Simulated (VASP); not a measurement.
Input of a VASP 6.6.1 run:

INCAR

```
PREC = Accurate
ENCUT = 520
EDIFF = 1E-6
ISMEAR = -1
SIGMA = 0.02
LREAL = F
LASPH = T
NELM = 60
ALGO = Normal
ISIF = 2
LWAVE = F
LCHARG = T
GGA = PE
LELF = T
LVHAR = T
NBANDS = 62
```

Contents of KPOINTS:

```
Automatic mesh
0
Gamma
  8 4 6
```

Contents of POSCAR:

```
HfSn3O8
1.0
    3.5482954848      0.0000000000      0.0000000000
    0.0000000000      7.3045252657      0.0000000000
    0.0000000000      0.0000000000      5.4746523599
Sn Hf O
3 1 8
Direct
    0.5000000000      0.2478005489      0.4945013364
    0.5000000000      0.7521994511      0.4945013364
    0.0000000000      0.5000000000      0.0134456883
    0.0000000000      0.0000000000     -0.0038569094
    0.5000000000      0.0000000000      0.3121744113
    0.0000000000      0.2502191730      0.1779767517
    0.0000000000      0.2390159545      0.6798908696
    0.5000000000      0.0000000000      0.8221341533
    0.5000000000      0.5000000000      0.3263651414
    0.0000000000      0.7497808270      0.1779767517
    0.0000000000      0.7609840455      0.6798908696
    0.5000000000      0.5000000000      0.8249995997
```

Potentials or basis: VASP PAW PBE potentials, release 64 (Sn_d, Hf_pv, O).

The run is started by

```bash
$ cat potpaw_PBE.64/Sn_d/POTCAR potpaw_PBE.64/Hf_pv/POTCAR potpaw_PBE.64/O/POTCAR > POTCAR
$ mpirun -np 1 vasp_std > vasp.out
```

(1) Estimate the band gap on the k mesh.

(2) Estimate the largest force.

(3) Estimate the pressure.

## Answers

(1) 1.43 eV (least direct gap 1.48 eV).

(2) 0.162 eV/Å.

(3) -0.3 GPa.

Caveat: spin-orbit coupling is left out, which moves the levels of the heavy elements.

Timing: the PBE single point behind this (12 atoms in its input) took 11 min of wall time on one MPI rank of Intel Xeon (Emerald Rapids). The host was shared with other jobs.
